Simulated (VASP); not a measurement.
The system is Ta2H.

```
CELL_PARAMETERS angstrom
3.37244 0.00000 0.00000
0.00000 3.37244 0.00000
0.00000 0.00000 3.41011
ATOMIC_POSITIONS crystal
Ta 0.50000 0.00000 0.74132
Ta 0.00000 0.50000 0.25868
H 0.00000 0.00000 0.00000
```

Base run:

```yaml
Program: VASP 6.6.1
Functional: r2SCAN
Potentials_or_basis: VASP PAW PBE potentials, release 64 (Ta_pv, H)
Cutoff: 520 eV
k_mesh: 10 × 10 × 10
Occupations: methfessel-paxton, width 0.05 eV
Spin: no spin polarisation
```

Its results: band gap on the k mesh zero (an odd number of electrons rules out a gap without spin polarisation); pressure -0.3 GPa; largest force 0.039 eV/Å.

Task: The run is repeated on the same cell with these changes: functional from r2SCAN to LDA; potentials or basis from VASP PAW PBE potentials, release 64 (Ta_pv, H) to VASP PAW LDA potentials, release 64 (Ta_pv, H). What comes out?

Result: Band gap on the k mesh zero (an odd number of electrons rules out a gap without spin polarisation); pressure -8.3 GPa; largest force 0.056 eV/Å.

Caveats: spin-orbit coupling is left out, which moves the levels of the heavy elements; the PAW data sets were made with another functional, which shifts forces and pressure a little (at least some runs); the cell stands under tension (at least some runs).

Wall times with 3 atoms in the input: LDA single point, 47 s; r2SCAN single point, 3.6 min. They ran on one MPI rank of Intel Xeon Platinum 8259CL (Skylake/Cascade Lake). Launch command: `mpirun -np 1 vasp_std > vasp.out`. The times give a sense of scale, and aren't a controlled comparison. The hosts were shared with other jobs, which can slow a run.
